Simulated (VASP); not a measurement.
Wanted: the native input for a VASP 6.6.1 run.

| Property | Result |
| --- | --- |
| Task | single point |
| Functional | PBE |
| Potentials or basis | VASP PAW PBE potentials, release 64 (Li_sv, Nb_sv, O) |
| Cutoff | 520 eV |
| k mesh | 6 × 6 × 6 |
| Occupations | gaussian, width 0.05 eV |
| Spin | no spin polarisation |
| Dipole correction | no |
| Further INCAR settings | ALGO = Normal; EDIFF = 1e-06; NBANDS = 45 |

The structure of LiNbO3 lies in POSCAR:

```
LiNbO3
1.0
    2.7054513293      1.5619930533      4.6420133908
   -2.7054513293      1.5619930533      4.6420133908
    0.0000000000     -3.1239861065      4.6420133909
Li Nb O
2 2 6
Direct
    0.2815913687      0.2815913687      0.2815913687
    0.7815913687      0.7815913687      0.7815913687
    0.0004900497      0.0004900497      0.0004900497
    0.5004900497      0.5004900497      0.5004900497
    0.1104619503      0.3580262714      0.7211003599
    0.7211003599      0.1104619503      0.3580262714
    0.3580262714      0.7211003599      0.1104619503
    0.2211003599      0.8580262714      0.6104619503
    0.8580262714      0.6104619503      0.2211003599
    0.6104619503      0.2211003599      0.8580262714
```

The input as run:

INCAR

```
SYSTEM = LiNbO3
  PREC = Accurate
  ENCUT = 520
  EDIFF = 1E-6
  ISMEAR = 0
  SIGMA = 0.05
  LREAL = .FALSE.
  LASPH = .TRUE.
  NELM = 100
  ALGO = Normal
  ISIF = 2
  LWAVE = .FALSE.
  LCHARG = .FALSE.
  GGA = PE
  NBANDS = 45
```

KPOINTS

```
Automatic mesh
0
G
  6 6 6
  0 0 0
```

Potentials or basis: VASP PAW PBE potentials, release 64 (Li_sv, Nb_sv, O).

Run with:

```sh
$ cat potpaw_PBE.64/Li_sv/POTCAR potpaw_PBE.64/Nb_sv/POTCAR potpaw_PBE.64/O/POTCAR > POTCAR
$ mpirun -np 1 vasp_std > vasp.out
```

Results of the run:

```
Largest force          : 1.018 eV/Å
Band gap on the k mesh : 3.15 eV (least direct gap 3.21 eV)
```

Caveat: forces of over 1 eV/Å act on the atoms, so gaps and moduli don't describe the material at rest.

Run time: 2 min on 1 thread of AMD EPYC 9R45 96-Core Processor (Zen 5), on a shared host, peak memory 0.3 GiB.
